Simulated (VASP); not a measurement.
Crystal: Hg2O.

```
CELL_PARAMETERS angstrom
0.00000 3.27711 3.27711
3.27711 0.00000 3.27711
3.27711 3.27711 0.00000
ATOMIC_POSITIONS crystal
Hg 0.25000 0.25000 0.25000
Hg 0.75000 0.75000 0.75000
O 0.50000 0.50000 0.50000
```

The cell was generated, and may not be a known phase.

* Program: VASP 6.6.1
* Task: relaxation of cell and atoms
* Functional: PBE
* Potentials or basis: VASP PAW PBE potentials, release 64 (Hg, O)
* Cutoff: 600 eV
* k mesh: 4 × 4 × 4
* Occupations: gaussian, width 0.15 eV
* Spin: no spin polarisation

At the start: pressure -7.4 GPa; volume 23.46 Å³/atom.

Where does the relaxation end?

Over 3 steps the energy falls by 129.0 meV/atom and the volume is 19.02 Å³/atom (-18.9 %); space group Fm-3m (No. 225, to 0.1 Å) before and after.

Step by step:
```tsv
step	energy change (eV)	largest force (eV/Å)	pressure (GPa)	volume (Å³)
1	0.0000	0.0000	-7.43	70.39
2	-0.3584	0.0000	-2.63	59.87
3	-0.3870	0.0000	-0.47	57.07
```

Final structure:
```
CELL_PARAMETERS angstrom
0.00000 3.05580 3.05580
3.05580 0.00000 3.05580
3.05580 3.05580 0.00000
ATOMIC_POSITIONS crystal
Hg 0.25000 0.25000 0.25000
Hg 0.75000 0.75000 0.75000
O 0.50000 0.50000 0.50000
```

Caveat: the k points lie up to 0.45 Å⁻¹ apart in the final cell; the volume moved by over 15 % at a fixed basis, so the end points are rough.

The PBE cell relaxation behind this (3 atoms in its input) took 65 s (wall time) on one MPI rank of Intel Xeon (Emerald Rapids). Command: `mpirun -np 1 vasp_std > vasp.out`. The host was shared with other jobs.
